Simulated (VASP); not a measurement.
NbC, 2 atoms in the cell. It takes space group Fm-3m (No. 225, cubic). Conventional cell: a = 4.469 Å, b = 4.469 Å, c = 4.469 Å, α = 90.00°, β = 90.00°, γ = 90.00°. Within 3.0 Å of Nb (site symmetry m-3m) lie 6 C at 2.23 Å. C (site symmetry m-3m) has 6 Nb at 2.23 Å within 3.0 Å. 

- Program: VASP 6.6.1
- Task: single point
- Functional: PBE
- Potentials or basis: VASP PAW PBE potentials, release 64 (Nb_sv, C)
- Cutoff: 600 eV
- k mesh: 10 × 10 × 10
- Occupations: gaussian, width 0.017 eV
- Spin: no spin polarisation
- Dipole correction: no
- Further INCAR settings: ALGO = Normal; EDIFF = 1e-06; NBANDS = 16

Potentials or basis: VASP PAW PBE potentials, release 64 (Nb_sv, C).

Launch:

```sh
$ cat potpaw_PBE.64/Nb_sv/POTCAR potpaw_PBE.64/C/POTCAR > POTCAR
$ mpirun -np 1 vasp_std > vasp.out
```

Hardware: 1 thread of Intel(R) Xeon(R) Platinum 8259CL CPU @ 2.50GHz (Skylake/Cascade Lake), on a shared host.

Q: How long does it take, and how much memory?

A: Wall time 20 s on 1 thread of Intel(R) Xeon(R) Platinum 8259CL CPU @ 2.50GHz (Skylake/Cascade Lake) (shared host), peak memory 0.17 GiB. Counts: scf iterations 12, k points 47.
